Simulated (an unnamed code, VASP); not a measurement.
# Two plane-wave programs on GaSi

Contents of INCAR:

```
ALGO = Normal ; EDIFF = 1E-6
EDIFFG = -0.04 ; ENCUT = 600
GGA = PE ; IBRION = 2
ISIF = 3 ; ISMEAR = 0
LASPH = T ; LCHARG = F
LREAL = F ; LWAVE = F
NELM = 100 ; NSW = 90
PREC = Accurate ; SIGMA = 0.1
```

KPOINTS

```
k-points
0
Gamma
  4 6 4
```

The input POSCAR:

```
GaSi
1.0
    5.9167137011      0.0000000000      0.0000000000
    0.0000000000      3.3454599164      0.0000000000
    0.0000000000      0.0000000000      5.8874030251
Ga Si
4 4
Direct
    0.0100000000      0.2500000000      0.8100000000
    0.4900000000      0.7500000000      0.3100000000
    0.5100000000      0.2500000000      0.6900000000
    0.9900000000      0.7500000000      0.1900000000
    0.2200000000      0.2500000000      0.4200000000
    0.2800000000      0.7500000000      0.9200000000
    0.7200000000      0.2500000000      0.0800000000
    0.7800000000      0.7500000000      0.5800000000
```

Input for the unnamed code:

```yaml
crystal:
  lattice:
    - [5.9167137011, 0.0, 0.0]
    - [0.0, 3.3454599164, 0.0]
    - [0.0, 0.0, 5.8874030251]
  atoms:
    - { symbol: Ga, position: [0.01, 0.25, 0.81] }
    - { symbol: Ga, position: [0.49, 0.75, 0.31] }
    - { symbol: Ga, position: [0.51, 0.25, 0.69] }
    - { symbol: Ga, position: [0.99, 0.75, 0.19] }
    - { symbol: Si, position: [0.22, 0.25, 0.42] }
    - { symbol: Si, position: [0.28, 0.75, 0.92] }
    - { symbol: Si, position: [0.72, 0.25, 0.08] }
    - { symbol: Si, position: [0.78, 0.75, 0.58] }
basis:
  ecutwfc: 420
kpoints:
  mp_grid: { grid: [4, 6, 4] }
hamiltonian:
  xc: pbe
scf:
  occupations: { method: gaussian, width: 0.1 }
  lower_state_search: "off"
output:
  forces: true
  stress: true
  eigenvalues: true
relax:
  adjacent_minimum: "off"
  f_tol: 0.04
  max_steps: 70
  cell: { stress_tol: 0.4 }
```

Alike in both runs: task relaxation of cell and atoms; functional PBE; k mesh 4 × 6 × 4; occupations gaussian, width 0.1 eV; no spin polarisation.

|  | VASP | unnamed code |
| --- | --- | --- |
| version | VASP 6.6.1 | unnamed code |
| potentials or method | VASP PAW PBE potentials, release 64 (Ga_d, Si), cutoff 600 eV | scalar-relativistic, plane waves, PAW |
| valence electrons in the cell | 68 | 68 |

|  | VASP | unnamed code | unnamed code less VASP |
| --- | --- | --- | --- |
| gap on the k mesh at the Fermi level, each at its own relaxed structure (eV) | none | none | - |
| relaxed volume (Å³/atom) | 17.83 | 17.75 | -0.085 |
| relaxed cell length with the largest relative difference (Å) | 5.286 | 5.268 | -0.0182 |

A gap of «none» marks a metal or a gap that the smearing closes.

Noted on VASP's run: the volume moved by over 15 %.

Run times:

|  | unnamed code | VASP |
| --- | --- | --- |
| wall time | 5.1 min | not given |
| run on | 1 thread | 1 core |
| processor | Arm Neoverse V1 | AMD EPYC 9R45 (Zen 5) |
| launch command | `dft run input.yaml --threads 1 --pin off --max-ram 2560MiB --backend cpu --events-out ev --progress --plain --runs-dir out` | `mpirun -np 1 vasp_std > vasp.out` |

Each time is that of a single run on a shared host, so it is rough. The unnamed code's time covers its whole relaxation, of 22 steps. The unnamed code was a development build. These times show the scale of the cost.
